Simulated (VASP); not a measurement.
# LiNbO3 (R3c) in VASP: settings compared

The runs below take LiNbO3 through single point, with PBE, PBEsol.

Program: VASP 6.6.1. These are calculated values, not measurements. Logs are shortened: lines on timing, memory, paths and dates and some standing lists are left out, and cuts for length are marked.

## Step 1: The cell of the first run

Symmetry: R3c, No. 161, trigonal system. The conventional cell has a = 5.135 Å, b = 5.135 Å, c = 13.825 Å, α = 90.00°, β = 90.00°, γ = 120.00°. Li (site symmetry 3) has 6 O at 2.05 to 2.24 Å within 2.7 Å. Within 2.5 Å of Nb (site symmetry 3) lie 6 O at 1.88 to 2.12 Å. Within 2.5 Å of O (site symmetry 1) lie 2 Nb at 1.88 to 2.12 Å and 2 Li at 2.05 to 2.24 Å.

## Step 2: Single point, PBE

INCAR

```
PREC = Accurate ; ENCUT = 750
EDIFF = 1E-6 ; ISMEAR = 0
SIGMA = 0.02 ; LREAL = False
LASPH = True ; NELM = 120
ALGO = Normal ; ISIF = 2
LWAVE = False ; LCHARG = False
GGA = PE ; NBANDS = 45
GGA_COMPAT = False
```

KPOINTS

```
regular mesh
0
Gamma
  6 6 6
```

POSCAR

```
LiNbO3
1.0
    2.5672795957      1.4822195657      4.6084346245
   -2.5672795957      1.4822195657      4.6084346245
    0.0000000000     -2.9644391313      4.6084346245
Li Nb O
2 2 6
Direct
    0.2817408846      0.2817408846      0.2817408846
    0.7817408846      0.7817408846      0.7817408846
   -0.0006876538     -0.0006876538     -0.0006876538
    0.4993123462      0.4993123462      0.4993123462
    0.1102625881      0.3608496235      0.7195045577
    0.7195045577      0.1102625881      0.3608496235
    0.3608496235      0.7195045577      0.1102625881
    0.2195045577      0.8608496235      0.6102625881
    0.8608496235      0.6102625881      0.2195045577
    0.6102625881      0.2195045577      0.8608496235
```

Potentials or basis: VASP PAW PBE potentials, release 64 (Li_sv, Nb_sv, O).

Launch:

```
$ cat potpaw_PBE.64/Li_sv/POTCAR potpaw_PBE.64/Nb_sv/POTCAR potpaw_PBE.64/O/POTCAR > POTCAR
$ mpirun -np 1 vasp_std > vasp.out
```

OUTCAR:

```text
PREC = Accurate
   ENCUT = 750
   EDIFF = 1E-6
   ISMEAR = 0
   LREAL = False
   LASPH = True
   NELM = 120
   ISIF = 2
   GGA = PE

 ion  position               nearest neighbor table
   1  0.282  0.282  0.282-  10 2.05   9 2.05   8 2.05   5 2.24   6 2.24   7 2.24
   2  0.782  0.782  0.782-   6 2.05   5 2.05   7 2.05   9 2.24  10 2.24   8 2.24
   3  0.999  0.999  0.999-   6 1.88   7 1.88   5 1.88   8 2.12  10 2.12   9 2.12
   4  0.499  0.499  0.499-  10 1.88   8 1.88   9 1.88   7 2.12   6 2.12   5 2.12
   5  0.110  0.361  0.720-   3 1.88   2 2.05   4 2.12   1 2.24
   6  0.720  0.110  0.361-   3 1.88   2 2.05   4 2.12   1 2.24
   7  0.361  0.720  0.110-   3 1.88   2 2.05   4 2.12   1 2.24
   8  0.220  0.861  0.610-   4 1.88   1 2.05   3 2.12   2 2.24
   9  0.861  0.610  0.220-   4 1.88   1 2.05   3 2.12   2 2.24
  10  0.610  0.220  0.861-   4 1.88   1 2.05   3 2.12   2 2.24

  LATTYP: Found a trigonal (rhomboedric) cell.
 ALAT       =     5.4795592023
 COS(alpha) =     0.5609792100

  Lattice vectors:

 A1 = (   2.5672795957,   1.4822195657,   4.6084346245)
 A2 = (  -2.5672795957,   1.4822195657,   4.6084346245)
 A3 = (   0.0000000000,  -2.9644391313,   4.6084346245)

Analysis of symmetry for initial positions (statically):
=====================================================================
 Subroutine PRICEL returns:
 Original cell was already a primitive cell.

 Routine SETGRP: Setting up the symmetry group for a
 trigonal (rhombohedral) supercell.

 Subroutine GETGRP returns: Found  6 space group operations
 (whereof  3 operations were pure point group operations)
 out of a pool of 12 trial point group operations.

The static configuration has the point symmetry C_3 .
 The point group associated with its full space group is C_3v.

Analysis of symmetry for dynamics (positions and initial velocities):
=====================================================================
 Subroutine PRICEL returns:
 Original cell was already a primitive cell.

 Routine SETGRP: Setting up the symmetry group for a
 trigonal (rhombohedral) supercell.

 Subroutine GETGRP returns: Found  6 space group operations
 (whereof  3 operations were pure point group operations)
 out of a pool of 12 trial point group operations.

The dynamic configuration has the point symmetry C_3 .
 The point group associated with its full space group is C_3v.

 Subroutine INISYM returns: Found  6 space group operations
 (whereof  3 operations are pure point group operations),
 and found     1 'primitive' translations

----------------------------------------------------------------------------------------

                                     Primitive cell

  volume of cell :     105.2181

  direct lattice vectors                    reciprocal lattice vectors
     2.567279596  1.482219566  4.608434625     0.194758686  0.112443980  0.072331141
    -2.567279596  1.482219566  4.608434625    -0.194758686  0.112443980  0.072331141
     0.000000000 -2.964439131  4.608434625     0.000000000 -0.224887959  0.072331141

  length of vectors
     5.479559202  5.479559202  5.479559202     0.236233757  0.236233757  0.236233757

  position of ions in fractional coordinates (direct lattice)
     0.281740885  0.281740885  0.281740885
     0.781740885  0.781740885  0.781740885
     0.999312346  0.999312346  0.999312346
     0.499312346  0.499312346  0.499312346
     0.110262588  0.360849624  0.719504558
     0.719504558  0.110262588  0.360849624
     0.360849624  0.719504558  0.110262588
     0.219504558  0.860849624  0.610262588
     0.860849624  0.610262588  0.219504558
     0.610262588  0.219504558  0.860849624

  ion indices of the primitive-cell ions
   primitive index   ion index
                 1           1
                 2           2
                 3           3
                 4           4
                 5           5
                 6           6
                 7           7
                 8           8
                 9           9
                10          10

----------------------------------------------------------------------------------------

 KPOINTS: regular mesh

Automatic generation of k-mesh.
 Grid dimensions read from file:
 generate k-points for:    6    6    6

 Generating k-lattice:

  Cartesian coordinates                     Fractional coordinates (reciprocal lattice)
     0.032459781  0.018740663  0.012055190     0.166666667  0.000000000  0.000000000
    -0.032459781  0.018740663  0.012055190     0.000000000  0.166666667  0.000000000
     0.000000000 -0.037481327  0.012055190     0.000000000  0.000000000  0.166666667

  Length of vectors
     0.039372293  0.039372293  0.039372293

  Shift w.r.t. Gamma in fractional coordinates (k-lattice)
     0.000000000  0.000000000  0.000000000

 Subroutine IBZKPT returns following result:
 ===========================================

 Found     32 irreducible k-points:

 Following reciprocal coordinates:
            Coordinates               Weight
  0.000000  0.000000  0.000000      1.000000
  0.166667 -0.000000  0.000000      6.000000
  0.333333  0.000000  0.000000      6.000000
  0.500000  0.000000 -0.000000      3.000000
  0.166667  0.166667  0.000000      6.000000
  0.333333  0.166667  0.000000     12.000000
[... 16 lines left out ...]
  0.500000  0.500000  0.166667      6.000000
 -0.333333  0.500000  0.166667     12.000000
 [... further k-points ...]
   k-points           NKPTS =     32   k-points in BZ     NKDIM =     32   number of bands    NBANDS=     45
   number of dos      NEDOS =    301   number of ions     NIONS =     10
   total plane-waves  NPLWV = 125000
   dimension x,y,z NGX =    50 NGY =   50 NGZ =   50
   dimension x,y,z NGXF=   100 NGYF=  100 NGZF=  100
   ions per type =               2   2   6
   NGX,Y,Z   is equivalent  to a cutoff of  15.17, 15.17, 15.17 a.u.
   NGXF,Y,Z  is equivalent  to a cutoff of  30.34, 30.34, 30.34 a.u.
 SYSTEM =  unknown system
   PREC   = accura    normal or accurate (medium, high low for compatibility)
   ISTART =      0    job   : 0-new  1-cont  2-samecut
   ICHARG =      2    charge: 1-file 2-atom 10-const
   ISPIN  =      1    spin polarized calculation?
   LNONCOLLINEAR =      F non collinear calculations
   LSORBIT =      F    spin-orbit coupling
   LASPH  =      T    aspherical Exc in radial PAW
   ENCUT  =  750.0 eV  55.12 Ry    7.42 a.u.  12.24 12.24 12.24*2*pi/ulx,y,z
   NELM   =    120;   NELMIN=  2; NELMDL= -5     # of ELM steps
   EDIFF  = 0.1E-05   stopping-criterion for ELM
   LREAL  =      F    real-space projection
   EDIFFG = 0.1E-04   stopping-criterion for IOM
   NSW    =      0    number of steps for IOM
   IBRION =     -1    ionic relax: 0-MD 1-quasi-New 2-CG
   NFREE  =      0    steps in history (QN), initial steepest desc. (CG)
   ISIF   =      2    stress and relaxation
   ISYM   =      2    0-nonsym 1-usesym 2-fastsym
   POTIM  = 0.5000    time-step for ionic-motion
   TEBEG  =    0.0;   TEEND  =   0.0 temperature during run
   PSTRESS=    0.0 pullay stress
   NELECT =      68.0000    total number of electrons
   NUPDOWN=      -1.0000    fix difference up-down
   EMIN   =  10.00;   EMAX   =-10.00  energy-range for DOS
   EFERMI =   0.00;   METHOD = LEGACY
   ISMEAR =     0;   SIGMA  =   0.02  broadening in eV -4-tet -1-fermi 0-gaus
   EFERMI_NEDOS =   21; number of points for ismear=-14 and -15
   IALGO  =     38    algorithm
   IMIX   =      4    mixing-type and parameters
     AMIX     =   0.40;   BMIX     =  1.00
     AMIX_MAG =   1.60;   BMIX_MAG =  1.00
  volume/ion in A,a.u.               =      10.52        71.00
  Fermi-wavevector in a.u.,A,eV,Ry     =   1.415406  2.674729 27.257557  2.003374
  Thomas-Fermi vector in A             =   2.536848
   LORBIT       =      0    0 simple, 1 ext, 2 COOP (PROOUT), +10 PAW based schemes
   GGA     = PE    functional components
   LHFCALC =     F    Hartree Fock is set to
   AEXX    =    0.0000 exact exchange contribution
   IVDW    =     0    specifies the selected vdW correction
   LEPSILON=     F    determine dielectric tensor
   LRPA    =     F    only Hartree local field effects (RPA)
 non-spin polarized calculation
 Gauss-broadening in eV      SIGMA  =   0.02
  energy-cutoff  :      750.00
  volume of cell :      105.22
 maximum number of plane-waves:      4935
 NGX is ok and might be reduce to    50

 number of electron      68.0000001 magnetization

 Free energy of the ion-electron system (eV)
  ---------------------------------------------------
  ext. energy  EPLUGINS =         0.00000000
  ---------------------------------------------------
  free energy    TOTEN  =       -80.02503443 eV

  energy without entropy =      -80.02503443  energy(sigma->0) =      -80.02503443

 E-fermi :   3.9319     XC(G=0): -10.8520

 val. band max:        3.6432504827   @ k =   0.1667   0.1667   0.1667
 cond. band min:       7.1958997400   @ k =   0.0000   0.0000   0.0000
 fundamental gap:      3.5526492572
 Fermi energy:         3.9319184890

 k-point     1 :       0.0000    0.0000    0.0000
  band No.  band energies     occupation
      1     -50.5296      2.00000
      2     -50.5135      2.00000
      3     -38.9111      2.00000
      4     -38.9084      2.00000
      5     -26.8365      2.00000
      6     -26.8365      2.00000
[... 37 lines left out ...]
     44      13.7352      0.00000
     45      13.7674      0.00000

 k-point     2 :       0.1667   -0.0000    0.0000
  band No.  band energies     occupation
      1     -50.5285      2.00000
      2     -50.5146      2.00000
      3     -38.9110      2.00000
      4     -38.9086      2.00000
      5     -26.8275      2.00000
      6     -26.8260      2.00000
[... 1048 lines left out ...]
 k-point    24 :      -0.3333    0.5000    0.1667
  band No.  band energies     occupation
      1     -50.5228      2.00000
      2     -50.5201      2.00000
      3     -38.9101      2.00000
      4     -38.9096      2.00000
      5     -26.8404      2.00000
      6     -26.8384      2.00000
[... 37 lines left out ...]
     44      13.3056      0.00000
     45      14.1932      0.00000

 [... further k-points ...]

------------------------ aborting loop because EDIFF is reached ----------------------------------------

  FORCE on cell =-STRESS in cart. coord.  units (eV):
  Direction    XX          YY          ZZ          XY          YZ          ZX
  --------------------------------------------------------------------------------------
  -------------------------------------------------------------------------------------
  Total        3.2185770      3.2185770      3.2960616      0.0000000      0.0000000      0.0000000
  in kB       49.0099319     49.0099319     50.1898057      0.0000000      0.0000000      0.0000000
  external PRESSURE =      49.4032231 kB  Pullay stress =       0.0000000 kB

 VOLUME and BASIS-vectors are now :
 -----------------------------------------------------------------------------
  energy-cutoff  :      750.00
  volume of cell :      105.22
      direct lattice vectors                 reciprocal lattice vectors
     2.567279596  1.482219566  4.608434625     0.194758686  0.112443980  0.072331141
    -2.567279596  1.482219566  4.608434625    -0.194758686  0.112443980  0.072331141
     0.000000000 -2.964439131  4.608434625     0.000000000 -0.224887959  0.072331141

 POSITION                                       TOTAL-FORCE (eV/Angst)
 -----------------------------------------------------------------------------------
      0.00000      0.00000      3.89515         0.000000     -0.000000     -0.013576
      0.00000      0.00000     10.80781         0.000000     -0.000000     -0.013576
      0.00000      0.00000     13.81580         0.000000      0.000000      0.012730
      0.00000      0.00000      6.90314         0.000000      0.000000      0.012730
     -0.64333     -1.43464      5.48688        -0.150397      0.043622      0.000282
      1.56409      0.16018      5.48688         0.037421     -0.152058      0.000282
     -0.92077      1.27446      5.48688         0.112976      0.108436      0.000282
     -1.64651     -0.20776      7.79110        -0.112976      0.108436      0.000282
      0.64333      1.52980      7.79110         0.150397      0.043622      0.000282
      1.00319     -1.32204      7.79110        -0.037421     -0.152058      0.000282
 -----------------------------------------------------------------------------------
    total drift:                                0.000000     -0.000000     -0.000401

  FREE ENERGIE OF THE ION-ELECTRON SYSTEM (eV)
  ---------------------------------------------------
  free  energy   TOTEN  =       -80.0250344319 eV

  energy  without entropy=      -80.0250344319  energy(sigma->0) =      -80.02503443
```

Run time: 12 min. Hardware: 1 thread of Oxide Virtual Turin-like, shared host; peak memory 0.43 GiB.

What came out:

```
Free energy            : -80.0250 eV
Pressure               : 4.9 GPa
Largest force          : 0.157 eV/Å
Band gap on the k mesh : 3.55 eV (least direct gap 3.56 eV)
```

Forces in eV/Å, atoms in the order of the input:
```
Li   0.000  0.000 -0.014
Li   0.000  0.000 -0.014
Nb   0.000  0.000  0.013
Nb   0.000  0.000  0.013
O   -0.150  0.044  0.000
O    0.037 -0.152  0.000
O    0.113  0.108  0.000
O   -0.113  0.108  0.000
O    0.150  0.044  0.000
O   -0.037 -0.152  0.000
```

Stress tensor (GPa, compression positive):
```
4.90 0.00 0.00
0.00 4.90 0.00
0.00 0.00 5.02
```

Caveat: the cell stands under pressure.

## Step 3: Single point, PBEsol

This run uses another cell than the first one, of 10.62 Å³/atom.

INCAR

```
SYSTEM = LiNbO3
PREC = Accurate
ENCUT = 750
EDIFF = 1E-6
ISMEAR = 0
SIGMA = 0.1
LREAL = .False.
LASPH = .True.
NELM = 120
ALGO = Normal
ISIF = 2
LWAVE = .False.
LCHARG = .False.
GGA = PS
NBANDS = 45
GGA_COMPAT = .False.
```

KPOINTS

```
regular mesh
0
Gamma
  6 6 6
  0 0 0
```

POSCAR

```
LiNbO3
1.0
    2.5752491681      1.4868208005      4.6247300000
   -2.5752491681      1.4868208005      4.6247300000
    0.0000000000     -2.9736416009      4.6247300000
Li Nb O
2 2 6
Direct
    0.2803000000      0.2803000000      0.2803000000
    0.7803000000      0.7803000000      0.7803000000
    0.0000600000      0.0000600000      0.0000600000
    0.5000600000      0.5000600000      0.5000600000
    0.1116500000      0.3587900000      0.7208700000
    0.7208700000      0.1116500000      0.3587900000
    0.3587900000      0.7208700000      0.1116500000
    0.2208700000      0.8587900000      0.6116500000
    0.8587900000      0.6116500000      0.2208700000
    0.6116500000      0.2208700000      0.8587900000
```

Potentials or basis: VASP PAW PBE potentials, release 64 (Li_sv, Nb_sv, O).

Launch:

```
$ cat potpaw_PBE.64/Li_sv/POTCAR potpaw_PBE.64/Nb_sv/POTCAR potpaw_PBE.64/O/POTCAR > POTCAR
$ mpirun -np 1 vasp_std > vasp.out
```

It took 9.5 min on 1 thread of Oxide Virtual Turin-like, shared host; peak memory 0.42 GiB.

Results (log left out):

```
Free energy            : -83.4742 eV
Pressure               : -1.1 GPa
Largest force          : 0.160 eV/Å
Band gap on the k mesh : 3.55 eV (least direct gap 3.56 eV)
```

Forces in eV/Å, atoms in the order of the input:
```
Li   0.000  0.000  0.041
Li   0.000  0.000  0.041
Nb   0.000  0.000 -0.160
Nb   0.000  0.000 -0.160
O   -0.011  0.068  0.040
O   -0.053 -0.044  0.040
O    0.065 -0.024  0.040
O   -0.065 -0.024  0.040
O    0.011  0.068  0.040
O    0.053 -0.044  0.040
```

Stress tensor (GPa, compression positive):
```
-0.93  0.00  0.00
 0.00 -0.93  0.00
 0.00  0.00 -1.39
```

Levels at points of the mesh, in eV from the valence-band top:
| k point | band 30 | band 31 | band 32 | band 33 | band 34 | band 35 | band 36 | band 37 | band 38 | band 39 |
| --- | --- | --- | --- | --- | --- | --- | --- | --- | --- | --- |
| (0.00, 0.00, 0.00) | -0.68 | -0.68 | -0.49 | -0.01 | -0.01 | 3.55 | 3.55 | 4.01 | 5.17 | 5.17 |
| (0.50, 0.00, 0.00) | -0.45 | -0.30 | -0.30 | -0.22 | -0.22 | 3.89 | 3.89 | 4.71 | 4.71 | 4.93 |
| (0.50, 0.50, 0.00) | -0.99 | -0.72 | -0.67 | -0.49 | -0.20 | 3.64 | 4.13 | 4.62 | 4.64 | 5.27 |
| (0.50, 0.50, 0.50) | -0.62 | -0.32 | -0.32 | -0.32 | -0.32 | 4.63 | 4.63 | 4.84 | 4.84 | 4.84 |

Caveat: the PAW data sets were made with another functional, which shifts forces and pressure a little. Expect the measured gap to be larger: semilocal functionals such as PBEsol lack the derivative discontinuity.
